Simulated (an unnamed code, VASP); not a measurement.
AlGa3N4: VASP beside the unnamed code

```
Al Ga N
1.0
     4.46758    0.00000    0.00000
     0.00000    4.46758    0.00000
     0.00000    0.00000    4.46758
Al Ga N
1 3 4
Direct
  0.00000 0.00000 0.00000
  0.46313 0.50000 0.00000
  0.53687 0.00000 0.50000
  0.00000 0.50000 0.50000
  0.75505 0.74367 0.23358
  0.75505 0.25633 0.76642
  0.24495 0.76642 0.74367
  0.24495 0.23358 0.25633
```

Change from the starting cell: mode 4 frozen in at -0.165 Å, normal strain along x +0.0000.

Alike in both runs: task single point; functional PBEsol; k mesh 6 × 6 × 6; occupations gaussian, width 0.05 eV; no spin polarisation.

```csv
,VASP,unnamed code
version,VASP 6.6.1,unnamed code
potentials or method,"VASP PAW PBE potentials, release 64 (Al, Ga_d, N)","scalar-relativistic, plane waves, PAW"
plane-wave cutoff (eV),520,520
valence electrons in the cell,62,62
```

VASP gave:

| Quantity | Value |
| --- | --- |
| gap on the k mesh at the Fermi level (eV) | 2.26 |
| least direct gap on the mesh (eV) | 2.26 |
| pressure (GPa) | -0.4 |
| traceless stress, the component that is largest in VASP (GPa) | -0.77 |
| rms of the force components (eV/Å) | 0.427 |

Task: What did the unnamed code give for the same quantities?

Result: gap on the k mesh at the Fermi level (eV): 2.24; least direct gap on the mesh (eV): 2.24; pressure (GPa): -0.2; traceless stress, the component that is largest in VASP (GPa): -0.78; rms of the force components (eV/Å): 0.426.

VASP's potentials were made for PBE, not for PBEsol, and the unnamed code warns of the same on its side. Atom by atom the forces differ by 0.006 eV/Å (rms over components). The unnamed code's warnings: structure snapped to symmetry.

Run times:

- unnamed code: 21 s of wall time on 2 threads of an Arm Neoverse N1, started by `dft run input.yaml --threads 2 --pin off --max-ram 4096MiB --backend cpu --events-out ev --progress --plain --runs-dir out`.

Each run was timed once on a host shared with other jobs, which can slow it. A run may also have computed things that aren't shown. The unnamed code was a development build.
